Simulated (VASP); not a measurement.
A run of VASP 6.6.1:

The input INCAR:

```
PREC = Accurate
ENCUT = 500
EDIFF = 1E-6
ISMEAR = 1
SIGMA = 0.1
LREAL = F
LASPH = T
NELM = 120
ALGO = Normal
ISIF = 2
LWAVE = F
LCHARG = T
GGA = PS
LELF = T
LVHAR = T
NBANDS = 10
GGA_COMPAT = F
```

KPOINTS

```
regular mesh
0
Gamma
  5 5 5
```

POSCAR

```
Na
1.0
    3.4062242012      0.0000000000      0.0000000000
    0.0000000000      3.4062242012      0.0000000000
    0.0000000000      0.0000000000      3.4062242012
Na
1
Direct
    0.0000000000      0.0000000000      0.0000000000
```

Potentials or basis: VASP PAW PBE potentials, release 64 (Na_pv).

Command:

```sh
$ cat potpaw_PBE.64/Na_pv/POTCAR > POTCAR
$ mpirun -np 1 vasp_std > vasp.out
```

Hardware: 1 thread of Intel Xeon 8481C, with other jobs on the host.

Question: Estimate the wall time of this run.

Answer: Wall time 3.9 s on 1 thread of Intel Xeon 8481C, on a shared host, peak memory 0.14 GiB. Counts: scf iterations 9, k points 10.
